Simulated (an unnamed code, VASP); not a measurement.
# SrSiSn in VASP and in the unnamed code

File INCAR:

```
SYSTEM = SrSiSn
ALGO = Fast
EDIFF = 1E-7
ENCUT = 520
GGA = PE
ISIF = 2
ISMEAR = 0
LASPH = .TRUE.
LCHARG = .FALSE.
LREAL = .FALSE.
LWAVE = .FALSE.
NBANDS = 37
NELM = 80
PREC = Accurate
SIGMA = 0.1
```

File KPOINTS:

```
k-points
0
G
  8 8 6
  0 0 0
```

Contents of POSCAR:

```
SrSiSn
1.0
    5.1335152462      0.0000000000      0.0000000000
    0.0000000000      5.1335152462      0.0000000000
    0.0000000000      0.0000000000      6.7718011040
Sr Si Sn
2 2 2
Direct
    0.0000000000      0.5000000000      0.3306199111
    0.5000000000      0.0000000000      0.6693800889
    0.0000000000      0.5000000000      0.8087325488
    0.5000000000      0.0000000000      0.1912674512
    0.0000000000      0.0000000000      0.0000000000
    0.5000000000      0.5000000000      0.0000000000
```

Input for the unnamed code:

```yaml
crystal:
  lattice:
    - [5.1335152462, 0.0, 0.0]
    - [0.0, 5.1335152462, 0.0]
    - [0.0, 0.0, 6.771801104]
  atoms:
    - { symbol: Sr, position: [0.0, 0.5, 0.3306199111] }
    - { symbol: Sr, position: [0.5, 0.0, 0.6693800889] }
    - { symbol: Si, position: [0.0, 0.5, 0.8087325488] }
    - { symbol: Si, position: [0.5, 0.0, 0.1912674512] }
    - { symbol: Sn, position: [0.0, 0.0, 0.0] }
    - { symbol: Sn, position: [0.5, 0.5, 0.0] }
basis:
  ecutwfc: 420
  precision: f64
kpoints:
  mp_grid: { grid: [8, 8, 6] }
hamiltonian:
  xc: pbe
scf:
  occupations: { method: gaussian, width: 0.1 }
  eigensolver: { kind: davidson }
output:
  forces: true
  eigenvalues: true
  stress: true
accuracy: medium
```

Alike in both runs: task single point; functional PBE; k mesh 8 × 8 × 6; occupations gaussian, width 0.1 eV; no spin polarisation.

```csv
,VASP,unnamed code
version,VASP 6.6.1,unnamed code
potentials or method,"VASP PAW PBE potentials, release 64 (Sr_sv, Si, Sn_d)","scalar-relativistic, plane waves, PAW"
plane-wave cutoff (eV),520,420
valence electrons in the cell,56,56
```

|  | VASP | unnamed code | unnamed code less VASP |
| --- | --- | --- | --- |
| gap on the k mesh at the Fermi level (eV) | none | none | - |
| pressure (GPa) | 0.0 | 0.0 | -0.03 |
| rms of the force components (eV/Å) | 0.005 | 0.002 | -0.0021 |

Atom by atom the forces differ by 0.002 eV/Å (rms over components). A gap of «none» marks a metal or a gap that the smearing closes.

Run times:

- unnamed code: 36 s of wall time on 1 thread of an Arm Neoverse V1, started by `dft run input.yaml --threads 1 --pin off --max-ram 2560MiB --backend cpu --events-out ev --progress --plain --runs-dir out`.

Each run was timed once on a host shared with other jobs, which can slow it. A run may also have computed things that aren't shown. The unnamed code was a development build.
